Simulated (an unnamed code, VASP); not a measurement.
AlBSb2: VASP beside the unnamed code

POSCAR

```
AlBSb2
1.0
   -2.8621521819      2.8621521819      5.5224079713
    2.8621521819     -2.8621521819      5.5224079713
    2.8621521819      2.8621521819     -5.5224079713
B Sb Al
2 4 2
Direct
    0.0000000000      0.0000000000      0.0000000000
    0.7500000000      0.2500000000      0.5000000000
    0.3750000000      0.3244154641      0.4494154641
    0.0744154641      0.6250000000     -0.0505845359
    0.8750000000      0.9255845359      0.5505845359
    0.6755845359      0.1250000000      0.0505845359
    0.5000000000      0.5000000000      0.0000000000
    0.2500000000      0.7500000000      0.5000000000
```

INCAR.step1

```
  ALGO = Normal
  EDIFF = 1E-4
  ENCUT = 520
  GGA = PE
  ISMEAR = 0
  LASPH = T
  LCHARG = F
  LREAL = F
  LWAVE = T
  NBANDS = 26
  NELM = 60
  PREC = Accurate
  SIGMA = 0.01
```

The input INCAR.step2:

```
  ALGO = Normal
  EDIFF = 1E-7
  ENCUT = 520
  ISIF = 2
  ISMEAR = 0
  ISTART = 1
  LASPH = T
  LCHARG = F
  LMIXTAU = T
  LREAL = F
  LWAVE = F
  METAGGA = R2SCAN
  NBANDS = 26
  NELM = 60
  PREC = Accurate
  SIGMA = 0.01
```

Contents of KPOINTS:

```
k-points
0
Gamma
  6 6 6
```

Input for the unnamed code:

```yaml
crystal:
  lattice:
    - [-2.8621521819, 2.8621521819, 5.5224079713]
    - [2.8621521819, -2.8621521819, 5.5224079713]
    - [2.8621521819, 2.8621521819, -5.5224079713]
  atoms:
    - { symbol: B, position: [0.0, 0.0, 0.0] }
    - { symbol: Sb, position: [0.375, 0.3244154641, 0.4494154641] }
    - { symbol: B, position: [0.75, 0.25, 0.5] }
    - { symbol: Sb, position: [0.0744154641, 0.625, -0.0505845359] }
    - { symbol: Al, position: [0.5, 0.5, 0.0] }
    - { symbol: Sb, position: [0.875, 0.9255845359, 0.5505845359] }
    - { symbol: Al, position: [0.25, 0.75, 0.5] }
    - { symbol: Sb, position: [0.6755845359, 0.125, 0.0505845359] }
kpoints:
  mp_grid: { grid: [6, 6, 6] }
hamiltonian:
  xc: r2scan
scf:
  occupations: { method: fixed }
  n_extra_bands: 6
output:
  forces: true
  stress: true
  eigenvalues: true
```

Alike in both runs: task single point; functional r2SCAN; k mesh 6 × 6 × 6; no spin polarisation.

```csv
,VASP,unnamed code
version,VASP 6.6.1,unnamed code
potentials or method,"VASP PAW PBE potentials, release 64 (B, Sb, Al)","plane waves, PAW"
plane-wave cutoff (eV),520,500
occupations,"gaussian, width 0.01 eV",fixed
valence electrons in the cell,32,72
```

```csv
,VASP,unnamed code,unnamed code less VASP
gap on the k mesh at the Fermi level (eV),0.80,0.81,+0.013
pressure (GPa),2.8,2.4,-0.33
rms of the force components (eV/Å),0.001,0.008,+0.0065
```

VASP's potentials were made for PBE, not for r2SCAN. VASP's potentials hold 32 valence electrons a cell and the unnamed code's 72, so a difference there can come from the potentials and not from the codes.

Neither program's run includes spin-orbit coupling.

Run times:

|  | VASP | unnamed code |
| --- | --- | --- |
| wall time | not given | 20 s |
| run on | 1 core | 2 threads |
| processor | Intel Xeon Platinum 8488C (Sapphire Rapids) | Arm Neoverse V2 |
| launch command | `mpirun -np 1 vasp_std > vasp.out` | `dft run input.yaml --threads 2 --pin off --max-ram 3686MiB --backend cpu --events-out ev --progress --plain --runs-dir out` |

Each time is that of a single run on a shared host, so it is rough. A time includes anything else that the run computed. The unnamed code was a development build. These times show the scale of the cost.
